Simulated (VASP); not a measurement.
A run of VASP 6.6.1 is set up as follows.

Contents of INCAR:

```
  ALGO = Normal
  EDIFF = 1E-7
  EDIFFG = -0.005
  ENCUT = 500
  GGA_COMPAT = F
  IBRION = 2
  ISIF = 3
  ISMEAR = -1
  LASPH = T
  LCHARG = F
  LREAL = F
  LWAVE = F
  NELM = 120
  NELMIN = 4
  NSW = 60
  PREC = Accurate
  SIGMA = 0.08
```

KPOINTS

```
k-points
0
Gamma
  18 18 18
```

Contents of POSCAR:

```
Ir
1.0
    0.0000000000      1.9058453410      1.9058453410
    1.9058453410      0.0000000000      1.9058453410
    1.9058453410      1.9058453410      0.0000000000
Ir
1
Direct
    0.0000000000      0.0000000000      0.0000000000
```

Potentials or basis: VASP PAW LDA potentials, release 64 (Ir).

Launch:

```bash
$ cat potpaw_LDA.64/Ir/POTCAR > POTCAR
$ mpirun -np 1 vasp_std > vasp.out
```

(1) Estimate the relaxed cell.

(2) Estimate the relaxed volume.

(3) What does it give for the band gap on the k mesh?

(4) Predict the space group after relaxing (to 0.1 Å).

Answers

(1) a = 2.701 Å, b = 2.701 Å, c = 2.701 Å, α = 60.00°, β = 60.00°, γ = 60.00°.

(2) 13.93 Å³/atom.

(3) zero (an odd number of electrons rules out a gap without spin polarisation).

(4) Fm-3m (No. 225).

Caveat: spin-orbit coupling is left out, which moves the levels of the heavy elements.

Run time: the LDA cell relaxation behind this took 34 s (wall time) on one MPI rank of Intel Xeon (Emerald Rapids). The host was shared, so the time is rough.
